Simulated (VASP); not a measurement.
# Ag (Fm-3m) in VASP: single point with r2SCAN+rVV10

Aim: the single point of Ag with r2SCAN+rVV10.

Everything below comes from runs of VASP 6.6.1. Logs are shortened: lines on timing, memory, paths and dates and some standing lists are left out, and cuts for length are marked.

**1. The cell of the first run**

It takes space group Fm-3m (No. 225, cubic). Conventional cell: a = 4.076 Å, b = 4.076 Å, c = 4.076 Å, α = 90.00°, β = 90.00°, γ = 90.00°. Within 3.8 Å of Ag (site symmetry m-3m) lie 12 Ag at 2.88 Å.

**2. Single point, r2SCAN+rVV10**

POSCAR

```
Ag
1.0
    0.0000000000      2.0381266369      2.0381266369
    2.0381266369      0.0000000000      2.0381266369
    2.0381266369      2.0381266369      0.0000000000
Ag
1
Direct
    0.0000000000      0.0000000000      0.0000000000
```

INCAR.step1

```
SYSTEM = Ag
ALGO = Normal ; EDIFF = 1E-5
ENCUT = 550 ; GGA = PE
GGA_COMPAT = .False. ; ISMEAR = 0
LASPH = .True. ; LCHARG = .False.
LREAL = .False. ; LWAVE = .True.
NBANDS = 12 ; NELM = 120
PREC = Accurate ; SIGMA = 0.1
```

INCAR.step2

```
SYSTEM = Ag
ALGO = Normal ; BPARAM = 11.95
CPARAM = 0.0093 ; EDIFF = 1E-6
ENCUT = 550 ; GGA_COMPAT = .False.
ISIF = 2 ; ISMEAR = 0
ISTART = 1 ; IVDW_NL = 2
LASPH = .True. ; LCHARG = .False.
LMIXTAU = .True. ; LREAL = .False.
LUSE_VDW = .True. ; LWAVE = .False.
METAGGA = R2SCAN ; NBANDS = 12
NELM = 120 ; PREC = Accurate
SIGMA = 0.1
```

KPOINTS

```
k-points
0
Gamma
  18 18 18
  0 0 0
```

Potentials or basis: VASP PAW PBE potentials, release 64 (Ag).

Started as:

```console
$ cat potpaw_PBE.64/Ag/POTCAR > POTCAR
$ cp INCAR.step1 INCAR
$ mpirun -np 1 vasp_std > vasp.out
$ cp INCAR.step2 INCAR
$ mpirun -np 1 vasp_std > vasp.out
```

OUTCAR:

```text
SYSTEM = Ag
   BPARAM = 11.95
   EDIFF = 1E-6
   ENCUT = 550
   ISIF = 2
   ISMEAR = 0
   ISTART = 1
   IVDW_NL = 2
   LASPH = .True.
   LREAL = .False.
   METAGGA = R2SCAN
   NELM = 120
   PREC = Accurate

 ion  position               nearest neighbor table
   1  0.000  0.000  0.000-

  LATTYP: Found a face centered cubic cell.
 ALAT       =     4.0762532738

  Lattice vectors:

 A1 = (   0.0000000000,   2.0381266369,   2.0381266369)
 A2 = (   2.0381266369,   0.0000000000,   2.0381266369)
 A3 = (   2.0381266369,   2.0381266369,   0.0000000000)

Analysis of symmetry for initial positions (statically):
=====================================================================
 Subroutine PRICEL returns:
 Original cell was already a primitive cell.

 Routine SETGRP: Setting up the symmetry group for a
 face centered cubic supercell.

 Subroutine GETGRP returns: Found 48 space group operations
 (whereof 48 operations were pure point group operations)
 out of a pool of 48 trial point group operations.

The static configuration has the point symmetry O_h .

Analysis of symmetry for dynamics (positions and initial velocities):
=====================================================================
 Subroutine PRICEL returns:
 Original cell was already a primitive cell.

 Routine SETGRP: Setting up the symmetry group for a
 face centered cubic supercell.

 Subroutine GETGRP returns: Found 48 space group operations
 (whereof 48 operations were pure point group operations)
 out of a pool of 48 trial point group operations.

The dynamic configuration has the point symmetry O_h .

 Subroutine INISYM returns: Found 48 space group operations
 (whereof 48 operations are pure point group operations),
 and found     1 'primitive' translations

----------------------------------------------------------------------------------------

                                     Primitive cell

  volume of cell :      16.9326

  direct lattice vectors                    reciprocal lattice vectors
     0.000000000  2.038126637  2.038126637    -0.245323323  0.245323323  0.245323323
     2.038126637  0.000000000  2.038126637     0.245323323 -0.245323323  0.245323323
     2.038126637  2.038126637  0.000000000     0.245323323  0.245323323 -0.245323323

  length of vectors
     2.882346332  2.882346332  2.882346332     0.424912460  0.424912460  0.424912460

  position of ions in fractional coordinates (direct lattice)
     0.000000000  0.000000000  0.000000000

  ion indices of the primitive-cell ions
   primitive index   ion index
                 1           1

----------------------------------------------------------------------------------------

 KPOINTS: k-points

Automatic generation of k-mesh.
 Grid dimensions read from file:
 generate k-points for:   18   18   18

 Generating k-lattice:

  Cartesian coordinates                     Fractional coordinates (reciprocal lattice)
    -0.013629074  0.013629074  0.013629074     0.055555556  0.000000000  0.000000000
     0.013629074 -0.013629074  0.013629074     0.000000000  0.055555556  0.000000000
     0.013629074  0.013629074 -0.013629074     0.000000000  0.000000000  0.055555556

  Length of vectors
     0.023606248  0.023606248  0.023606248

  Shift w.r.t. Gamma in fractional coordinates (k-lattice)
     0.000000000  0.000000000  0.000000000

 Subroutine IBZKPT returns following result:
 ===========================================

 Found    195 irreducible k-points:

 Following reciprocal coordinates:
            Coordinates               Weight
  0.000000  0.000000  0.000000      1.000000
  0.055556  0.000000  0.000000      8.000000
  0.111111  0.000000  0.000000      8.000000
  0.166667  0.000000  0.000000      8.000000
  0.222222  0.000000  0.000000      8.000000
  0.277778  0.000000  0.000000      8.000000
[... 16 lines left out ...]
 -0.277778  0.055556  0.000000     24.000000
 -0.222222  0.055556  0.000000     24.000000
 [... further k-points ...]
   k-points           NKPTS =    195   k-points in BZ     NKDIM =    195   number of bands    NBANDS=     12
   number of dos      NEDOS =    301   number of ions     NIONS =      1
   total plane-waves  NPLWV =  13824
   dimension x,y,z NGX =    24 NGY =   24 NGZ =   24
   dimension x,y,z NGXF=    48 NGYF=   48 NGZF=   48
   ions per type =               1
   NGX,Y,Z   is equivalent  to a cutoff of  13.84, 13.84, 13.84 a.u.
   NGXF,Y,Z  is equivalent  to a cutoff of  27.69, 27.69, 27.69 a.u.
 SYSTEM =  Ag
   PREC   = accura    normal or accurate (medium, high low for compatibility)
   ISTART =      1    job   : 0-new  1-cont  2-samecut
   ICHARG =      0    charge: 1-file 2-atom 10-const
   ISPIN  =      1    spin polarized calculation?
   LNONCOLLINEAR =      F non collinear calculations
   LSORBIT =      F    spin-orbit coupling
   LASPH  =      T    aspherical Exc in radial PAW
   ENCUT  =  550.0 eV  40.42 Ry    6.36 a.u.   5.51  5.51  5.51*2*pi/ulx,y,z
   NELM   =    120;   NELMIN=  2; NELMDL=  0     # of ELM steps
   EDIFF  = 0.1E-05   stopping-criterion for ELM
   LREAL  =      F    real-space projection
   EDIFFG = 0.1E-04   stopping-criterion for IOM
   NSW    =      0    number of steps for IOM
   IBRION =     -1    ionic relax: 0-MD 1-quasi-New 2-CG
   NFREE  =      0    steps in history (QN), initial steepest desc. (CG)
   ISIF   =      2    stress and relaxation
   ISYM   =      2    0-nonsym 1-usesym 2-fastsym
   POTIM  = 0.5000    time-step for ionic-motion
   TEBEG  =    0.0;   TEEND  =   0.0 temperature during run
   PSTRESS=    0.0 pullay stress
   NELECT =      11.0000    total number of electrons
   NUPDOWN=      -1.0000    fix difference up-down
   EMIN   =  10.00;   EMAX   =-10.00  energy-range for DOS
   EFERMI =   0.00;   METHOD = LEGACY
   ISMEAR =     0;   SIGMA  =   0.10  broadening in eV -4-tet -1-fermi 0-gaus
   EFERMI_NEDOS =   21; number of points for ismear=-14 and -15
   IALGO  =     38    algorithm
   IMIX   =      4    mixing-type and parameters
     AMIX     =   0.40;   BMIX     =  1.00
     AMIX_MAG =   1.60;   BMIX_MAG =  1.00
  volume/ion in A,a.u.               =      16.93       114.27
  Fermi-wavevector in a.u.,A,eV,Ry     =   1.417853  2.679354 27.351892  2.010307
  Thomas-Fermi vector in A             =   2.539040
   LORBIT       =      0    0 simple, 1 ext, 2 COOP (PROOUT), +10 PAW based schemes
   METAGGA = R2SCAN    functional components
   LHFCALC =     F    Hartree Fock is set to
   AEXX    =    0.0000 exact exchange contribution
   IVDW_NL    =     2    kernel type
   BPARAM     =11.9500
   IVDW    =     0    specifies the selected vdW correction
   LEPSILON=     F    determine dielectric tensor
   LRPA    =     F    only Hartree local field effects (RPA)
 non-spin polarized calculation
 Gauss-broadening in eV      SIGMA  =   0.10
  energy-cutoff  :      550.00
  volume of cell :       16.93
 maximum number of plane-waves:       531
 NGX is ok and might be reduce to    24

 number of electron      10.9999999 magnetization

 Free energy of the ion-electron system (eV)
  ---------------------------------------------------
  ext. energy  EPLUGINS =         0.00000000
  ---------------------------------------------------
  free energy    TOTEN  =       -21.03826565 eV

  energy without entropy =      -21.03731039  energy(sigma->0) =      -21.03778802

 E-fermi :   8.4589     XC(G=0): -13.0560

 val. band max:        8.4241568839   @ k =   0.5000   0.1667   0.0556
 cond. band min:       8.5969120259   @ k =   0.5000   0.3333   0.1111
 fundamental gap:      0.1727551420
 Fermi energy:         8.4589180940

 k-point     1 :       0.0000    0.0000    0.0000
  band No.  band energies     occupation
      1       0.4701      2.00000
      2       3.3508      2.00000
      3       3.3508      2.00000
      4       3.3508      2.00000
      5       4.4117      2.00000
      6       4.4117      2.00000
      7      25.1575      0.00000
      8      28.9316      0.00000
      9      28.9316      0.00000
     10      28.9316      0.00000
     11      33.8965      0.00000
     12      35.0056      0.00000

 k-point     2 :       0.0556    0.0000    0.0000
  band No.  band energies     occupation
      1       0.5707      2.00000
      2       3.3276      2.00000
      3       3.3789      2.00000
      4       3.3789      2.00000
      5       4.4008      2.00000
      6       4.4008      2.00000
      7      25.1768      0.00000
      8      28.0511      0.00000
      9      28.9710      0.00000
     10      28.9710      0.00000
     11      34.0101      0.00000
     12      34.8991      0.00000

 k-point     3 :       0.1111    0.0000    0.0000
  band No.  band energies     occupation
      1       0.8603      2.00000
      2       3.2748      2.00000
      3       3.4517      2.00000
      4       3.4517      2.00000
      5       4.3798      2.00000
      6       4.3798      2.00000
      7      24.9185      0.00000
      8      26.5832      0.00000
      9      29.0661      0.00000
     10      29.0661      0.00000
     11      33.1590      0.00000
     12      34.5183      0.00000
[... 286 lines left out ...]
 k-point    23 :      -0.2778    0.0556    0.0000
  band No.  band energies     occupation
      1       1.9727      2.00000
      2       3.4856      2.00000
      3       3.5468      2.00000
      4       4.0870      2.00000
      5       4.5655      2.00000
      6       5.1259      2.00000
      7      18.3125      0.00000
      8      25.0735      0.00000
      9      27.3715      0.00000
     10      29.9070      0.00000
     11      31.6716      0.00000
     12      31.8562      0.00000

 k-point    24 :      -0.2222    0.0556    0.0000
  band No.  band energies     occupation
      1       1.8754      2.00000
      2       3.3977      2.00000
      3       3.6016      2.00000
      4       3.6437      2.00000
      5       4.3660      2.00000
      6       4.7564      2.00000
      7      20.5395      0.00000
      8      25.3905      0.00000
      9      27.9226      0.00000
     10      30.5827      0.00000
     11      31.1709      0.00000
     12      32.1918      0.00000

 [... further k-points ...]

------------------------ aborting loop because EDIFF is reached ----------------------------------------

  FORCE on cell =-STRESS in cart. coord.  units (eV):
  Direction    XX          YY          ZZ          XY          YZ          ZX
  --------------------------------------------------------------------------------------
  -------------------------------------------------------------------------------------
  Total        0.0502366      0.0502366      0.0502366      0.0000000     -0.0000000      0.0000000
  in kB        4.7534297      4.7534297      4.7534297      0.0000000     -0.0000000      0.0000000
  external PRESSURE =       4.7534297 kB  Pullay stress =       0.0000000 kB

 VOLUME and BASIS-vectors are now :
 -----------------------------------------------------------------------------
  energy-cutoff  :      550.00
  volume of cell :       16.93
      direct lattice vectors                 reciprocal lattice vectors
     0.000000000  2.038126637  2.038126637    -0.245323323  0.245323323  0.245323323
     2.038126637  0.000000000  2.038126637     0.245323323 -0.245323323  0.245323323
     2.038126637  2.038126637  0.000000000     0.245323323  0.245323323 -0.245323323

 POSITION                                       TOTAL-FORCE (eV/Angst)
 -----------------------------------------------------------------------------------
      0.00000      0.00000      0.00000         0.000000      0.000000     -0.000000
 -----------------------------------------------------------------------------------
    total drift:                               -0.000000      0.000000     -0.000000

  FREE ENERGIE OF THE ION-ELECTRON SYSTEM (eV)
  ---------------------------------------------------
  free  energy   TOTEN  =       -21.0382656485 eV

  energy  without entropy=      -21.0373103935  energy(sigma->0) =      -21.03778802
```

Run time: 3.9 min. Hardware: 1 thread of Intel Xeon (Emerald Rapids), shared host; peak memory 0.24 GiB.

Results:

| Property | Result |
| --- | --- |
| Free energy | -21.0383 eV |
| Pressure | 0.5 GPa |
| Band gap on the k mesh | zero (an odd number of electrons rules out a gap without spin polarisation) |

Caveat: the PAW data sets were made with another functional, which shifts forces and pressure a little.

The gap in the log of VASP goes by the Fermi energy; the results here count the filled bands.